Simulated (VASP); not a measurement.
# Ce (Im-3m) in VASP: single point with PBEsol+D3(BJ)

Aim: the single point of Ce with PBEsol+D3(BJ).

Everything below comes from runs of VASP 6.6.1. Logs are shortened: lines on timing, memory, paths and dates and some standing lists are left out, and cuts for length are marked.

### 1 The cell of the first run

Symmetry: Im-3m, No. 229, cubic system. The conventional cell has a = 3.887 Å, b = 3.887 Å, c = 3.887 Å, α = 90.00°, β = 90.00°, γ = 90.00°. Within 4.4 Å of Ce (site symmetry m-3m) lie 14 Ce at 3.37 to 3.89 Å.

This isn't the form of Ce at room conditions, which is fcc.

### 2 Single point, PBEsol+D3(BJ), collinear spin, ferromagnetic start

File INCAR:

```
SYSTEM = Ce
ALGO     = Normal         ! electronic algorithm
EDIFF    = 1E-6           ! SCF threshold, eV
ENCUT    = 500            ! plane-wave cutoff, eV
GGA      = PS             ! functional
GGA_COMPAT= .False.      
ISIF     = 2              ! what is computed and relaxed
ISMEAR   = -1             ! smearing method
ISPIN    = 2              ! spin polarisation
IVDW     = 12             ! dispersion correction
LASPH    = .True.         ! aspherical terms in the spheres
LCHARG   = .True.         ! write CHGCAR
LELF     = .True.         ! ELF
LMAXMIX  = 6              ! l up to which the mixer works
LORBIT   = 11             ! projections on sites
LREAL    = .False.        ! projectors in reciprocal space
LVHAR    = .True.       
LWAVE    = .False.        ! write WAVECAR
MAGMOM   = 1              ! initial moments
NBANDS   = 16             ! bands
NELM     = 200            ! most SCF steps
PREC     = Accurate       ! precision mode
SIGMA    = 0.1            ! smearing width, eV
```

File KPOINTS:

```
k-points
0
Gamma
  8 8 8
  0 0 0
```

File POSCAR:

```
Ce
1.0
   -1.9432985500      1.9432985500      1.9432985500
    1.9432985500     -1.9432985500      1.9432985500
    1.9432985500      1.9432985500     -1.9432985500
Ce
1
Direct
    0.0000000000      0.0000000000      0.0000000000
```

Potentials or basis: VASP PAW PBE potentials, release 64 (Ce).

Command:

```console
cat potpaw_PBE.64/Ce/POTCAR > POTCAR
mpirun -np 1 vasp_std > vasp.out
```

OUTCAR:

```text
SYSTEM = Ce
   EDIFF = 1E-6
   ENCUT = 500
   GGA = PS
   ISIF = 2
   ISMEAR = -1
   ISPIN = 2
   IVDW = 12
   LASPH = .True.
   LORBIT = 11
   LREAL = .False.
   NELM = 200
   PREC = Accurate
 IVDW          = 12

 ion  position               nearest neighbor table
   1  0.000  0.000  0.000-

  LATTYP: Found a body centered cubic cell.
 ALAT       =     3.8865971000

  Lattice vectors:

 A1 = (  -1.9432985500,   1.9432985500,   1.9432985500)
 A2 = (   1.9432985500,  -1.9432985500,   1.9432985500)
 A3 = (   1.9432985500,   1.9432985500,  -1.9432985500)

Analysis of symmetry for initial positions (statically):
=====================================================================
 Subroutine PRICEL returns:
 Original cell was already a primitive cell.

 Routine SETGRP: Setting up the symmetry group for a
 body centered cubic supercell.

 Subroutine GETGRP returns: Found 48 space group operations
 (whereof 48 operations were pure point group operations)
 out of a pool of 48 trial point group operations.

The static configuration has the point symmetry O_h .

Analysis of symmetry for dynamics (positions and initial velocities):
=====================================================================
 Subroutine PRICEL returns:
 Original cell was already a primitive cell.

 Routine SETGRP: Setting up the symmetry group for a
 body centered cubic supercell.

 Subroutine GETGRP returns: Found 48 space group operations
 (whereof 48 operations were pure point group operations)
 out of a pool of 48 trial point group operations.

The dynamic configuration has the point symmetry O_h .

Analysis of structural, dynamic, and magnetic symmetry:
=====================================================================
 Subroutine PRICEL returns:
 Original cell was already a primitive cell.

 Routine SETGRP: Setting up the symmetry group for a
 body centered cubic supercell.

 Subroutine GETGRP returns: Found 48 space group operations
 (whereof 48 operations were pure point group operations)
 out of a pool of 48 trial point group operations.

The overall configuration has the point symmetry O_h .

 Subroutine INISYM returns: Found 48 space group operations
 (whereof 48 operations are pure point group operations),
 and found     1 'primitive' translations

----------------------------------------------------------------------------------------

                                     Primitive cell

  volume of cell :      29.3548

  direct lattice vectors                    reciprocal lattice vectors
    -1.943298550  1.943298550  1.943298550     0.000000000  0.257294485  0.257294485
     1.943298550 -1.943298550  1.943298550     0.257294485  0.000000000  0.257294485
     1.943298550  1.943298550 -1.943298550     0.257294485  0.257294485  0.000000000

  length of vectors
     3.365891823  3.365891823  3.365891823     0.363869350  0.363869350  0.363869350

  position of ions in fractional coordinates (direct lattice)
     0.000000000  0.000000000  0.000000000

  ion indices of the primitive-cell ions
   primitive index   ion index
                 1           1

----------------------------------------------------------------------------------------

 KPOINTS: k-points

Automatic generation of k-mesh.
 Grid dimensions read from file:
 generate k-points for:    8    8    8

 Generating k-lattice:

  Cartesian coordinates                     Fractional coordinates (reciprocal lattice)
     0.000000000  0.032161811  0.032161811     0.125000000  0.000000000  0.000000000
     0.032161811  0.000000000  0.032161811     0.000000000  0.125000000  0.000000000
     0.032161811  0.032161811  0.000000000     0.000000000  0.000000000  0.125000000

  Length of vectors
     0.045483669  0.045483669  0.045483669

  Shift w.r.t. Gamma in fractional coordinates (k-lattice)
     0.000000000  0.000000000  0.000000000

 Subroutine IBZKPT returns following result:
 ===========================================

 Found     29 irreducible k-points:

 Following reciprocal coordinates:
            Coordinates               Weight
  0.000000  0.000000  0.000000      1.000000
  0.125000  0.000000  0.000000     12.000000
  0.250000  0.000000  0.000000     12.000000
  0.375000  0.000000  0.000000     12.000000
  0.500000  0.000000  0.000000      6.000000
  0.125000  0.125000  0.000000     24.000000
[... 16 lines left out ...]
 -0.250000  0.250000  0.250000      6.000000
 -0.375000  0.375000  0.250000     24.000000
 [... further k-points ...]
   k-points           NKPTS =     29   k-points in BZ     NKDIM =     29   number of bands    NBANDS=     16
   number of dos      NEDOS =    301   number of ions     NIONS =      1
   total plane-waves  NPLWV =  21952
   dimension x,y,z NGX =    28 NGY =   28 NGZ =   28
   dimension x,y,z NGXF=    56 NGYF=   56 NGZF=   56
   ions per type =               1
   NGX,Y,Z   is equivalent  to a cutoff of  13.83, 13.83, 13.83 a.u.
   NGXF,Y,Z  is equivalent  to a cutoff of  27.66, 27.66, 27.66 a.u.
 SYSTEM =  Ce
   PREC   = accura    normal or accurate (medium, high low for compatibility)
   ISTART =      0    job   : 0-new  1-cont  2-samecut
   ICHARG =      2    charge: 1-file 2-atom 10-const
   ISPIN  =      2    spin polarized calculation?
   LNONCOLLINEAR =      F non collinear calculations
   LSORBIT =      F    spin-orbit coupling
   LASPH  =      T    aspherical Exc in radial PAW
   ENCUT  =  500.0 eV  36.75 Ry    6.06 a.u.   6.14  6.14  6.14*2*pi/ulx,y,z
   NELM   =    200;   NELMIN=  2; NELMDL= -5     # of ELM steps
   EDIFF  = 0.1E-05   stopping-criterion for ELM
   LREAL  =      F    real-space projection
   EDIFFG = 0.1E-04   stopping-criterion for IOM
   NSW    =      0    number of steps for IOM
   IBRION =     -1    ionic relax: 0-MD 1-quasi-New 2-CG
   NFREE  =      0    steps in history (QN), initial steepest desc. (CG)
   ISIF   =      2    stress and relaxation
   ISYM   =      2    0-nonsym 1-usesym 2-fastsym
   POTIM  = 0.5000    time-step for ionic-motion
   TEBEG  =    0.0;   TEEND  =   0.0 temperature during run
   PSTRESS=    0.0 pullay stress
   NELECT =      12.0000    total number of electrons
   NUPDOWN=      -1.0000    fix difference up-down
   EMIN   =  10.00;   EMAX   =-10.00  energy-range for DOS
   EFERMI =   0.00;   METHOD = LEGACY
   ISMEAR =    -1;   SIGMA  =   0.10  broadening in eV -4-tet -1-fermi 0-gaus
   EFERMI_NEDOS =   21; number of points for ismear=-14 and -15
   IALGO  =     38    algorithm
   IMIX   =      4    mixing-type and parameters
     AMIX     =   0.40;   BMIX     =  1.00
     AMIX_MAG =   1.60;   BMIX_MAG =  1.00
  volume/ion in A,a.u.               =      29.35       198.10
  Fermi-wavevector in a.u.,A,eV,Ry     =   1.214998  2.296014 20.085209  1.476221
  Thomas-Fermi vector in A             =   2.350400
   LORBIT       =     11    0 simple, 1 ext, 2 COOP (PROOUT), +10 PAW based schemes
   GGA     = PS    functional components
   LHFCALC =     F    Hartree Fock is set to
   AEXX    =    0.0000 exact exchange contribution
   IVDW    =    12    specifies the selected vdW correction
   LEPSILON=     F    determine dielectric tensor
   LRPA    =     F    only Hartree local field effects (RPA)
 spin polarized calculation
  energy-cutoff  :      500.00
  volume of cell :       29.35
 maximum number of plane-waves:       767
 NGX is ok and might be reduce to    28

 number of electron      12.0000000 magnetization      -0.0064433

 number of electron      12.0000000 magnetization       0.0010918

 Free energy of the ion-electron system (eV)
  ---------------------------------------------------
  ext. energy  EPLUGINS =         0.00000000
  ---------------------------------------------------
  free energy    TOTEN  =        -6.34649561 eV

  energy without entropy =       -6.17441580  energy(sigma->0) =       -6.26045570

 E-fermi :   8.0730     XC(G=0): -10.9206

 val. band max:        8.0726045653   @ k =   0.2500   0.0000   0.0000
 cond. band min:       8.0730719934   @ k =   0.2500   0.0000   0.0000
 fundamental gap:      0.0004674281
 Fermi energy:         8.0730232509

 spin component 1

 k-point     1 :       0.0000    0.0000    0.0000
  band No.  band energies     occupation
      1     -26.5427      1.00000
      2      -8.0729      1.00000
      3      -8.0729      1.00000
      4      -8.0729      1.00000
      5       5.0213      1.00000
      6       8.2352      0.16497
[... 8 lines left out ...]
     15       9.8540      0.00000
     16      12.6198      0.00000
[... 419 lines left out ...]
 k-point    24 :      -0.3750    0.3750    0.2500
  band No.  band energies     occupation
      1     -26.0757      1.00000
      2      -9.7088      1.00000
      3      -9.0607      1.00000
      4      -8.8872      1.00000
      5       6.7831      1.00000
      6       7.7522      0.96112
[... 8 lines left out ...]
     15      11.7232      0.00000
     16      14.5089      0.00000

 [... further k-points ...]

 spin component 2

 k-point     1 :       0.0000    0.0000    0.0000
  band No.  band energies     occupation
      1     -26.5423      1.00000
      2      -8.0725      1.00000
      3      -8.0725      1.00000
      4      -8.0725      1.00000
      5       5.0217      1.00000
      6       8.2357      0.16424
[... 8 lines left out ...]
     15       9.8544      0.00000
     16      12.6201      0.00000
[... 419 lines left out ...]
 k-point    24 :      -0.3750    0.3750    0.2500
  band No.  band energies     occupation
      1     -26.0753      1.00000
      2      -9.7085      1.00000
      3      -9.0603      1.00000
      4      -8.8868      1.00000
      5       6.7834      1.00000
      6       7.7526      0.96099
[... 8 lines left out ...]
     15      11.7236      0.00000
     16      14.5093      0.00000

 [... further k-points ...]

------------------------ aborting loop because EDIFF is reached ----------------------------------------

 Edisp (eV)   -0.58770

 E8    (eV) :    -0.4541

  FORCE on cell =-STRESS in cart. coord.  units (eV):
  Direction    XX          YY          ZZ          XY          YZ          ZX
  --------------------------------------------------------------------------------------
  -------------------------------------------------------------------------------------
  Total      -1.50376    -1.50376    -1.50376    -0.00000    -0.00000     0.00000
  in kB     -82.07514   -82.07514   -82.07514    -0.00000    -0.00000     0.00000
  external pressure =      -82.08 kB  Pullay stress =        0.00 kB

 VOLUME and BASIS-vectors are now :
 -----------------------------------------------------------------------------
  energy-cutoff  :      500.00
  volume of cell :       29.35
      direct lattice vectors                 reciprocal lattice vectors
    -1.943298550  1.943298550  1.943298550     0.000000000  0.257294485  0.257294485
     1.943298550 -1.943298550  1.943298550     0.257294485  0.000000000  0.257294485
     1.943298550  1.943298550 -1.943298550     0.257294485  0.257294485  0.000000000

 POSITION                                       TOTAL-FORCE (eV/Angst)
 -----------------------------------------------------------------------------------
      0.00000      0.00000      0.00000         0.000000      0.000000     -0.000000
 -----------------------------------------------------------------------------------
    total drift:                               -0.000000     -0.000000     -0.000000

  FREE ENERGIE OF THE ION-ELECTRON SYSTEM (eV)
  ---------------------------------------------------
  free  energy   TOTEN  =        -6.9341943005 eV

  energy  without entropy=       -6.7621144912  energy(sigma->0) =       -6.84815440

 total charge

# of ion       s       p       d       f       tot
--------------------------------------------------
    1        2.077   5.568   1.158   0.970   9.773

 magnetization (x)

# of ion       s       p       d       f       tot
--------------------------------------------------
    1        0.000   0.000   0.000   0.001   0.001
```

Run time: 2.4 min. Hardware: 1 thread of Intel Xeon (Emerald Rapids), shared host; peak memory 0.2 GiB.

Results:

- Free energy: -6.9342 eV
- Pressure: -8.2 GPa
- Band gap on the k mesh: zero (filled and empty bands overlap)
- Net moment: 0.00 μB per cell
- Valence electrons inside the program's atomic spheres: Ce 9.77
- Dispersion energy per atom: -0.588 eV

Levels at points of the mesh, in eV from the Fermi level:
Spin up:
```tsv
k point	band 2	band 3	band 4	band 5	band 6	band 7	band 8	band 9	band 10	band 11
(0.00, 0.00, 0.00)	-16.15	-16.15	-16.15	-3.05	0.16	0.16	0.16	0.89	0.89	0.89
(0.50, 0.00, 0.00)	-18.33	-16.82	-16.19	-2.04	-0.30	0.20	0.38	0.51	0.76	0.84
(0.50, 0.50, 0.50)	-17.60	-17.60	-17.60	-2.36	-2.36	0.28	0.53	0.53	0.53	0.95
```
Spin down:
| k point | band 3 | band 4 | band 5 | band 6 | band 7 | band 8 | band 9 | band 10 |
| --- | --- | --- | --- | --- | --- | --- | --- | --- |
| (0.00, 0.00, 0.00) | -16.15 | -16.15 | -3.05 | 0.16 | 0.16 | 0.16 | 0.89 | 0.89 |
| (0.50, 0.00, 0.00) | -16.82 | -16.19 | -2.04 | -0.30 | 0.20 | 0.38 | 0.51 | 0.76 |
| (0.50, 0.50, 0.50) | -17.60 | -17.60 | -2.36 | -2.36 | 0.28 | 0.53 | 0.53 | 0.53 |

Caveat: the magnetic or orbital state may not be the lowest; three body term missing; the cell stands under tension; the moments typed at the start vanished in this run; the PAW data sets were made with another functional, which shifts forces and pressure a little; spin-orbit coupling is left out, which moves the levels of the heavy elements; semilocal functionals describe open f shells poorly, which spoils levels, moments and volumes.
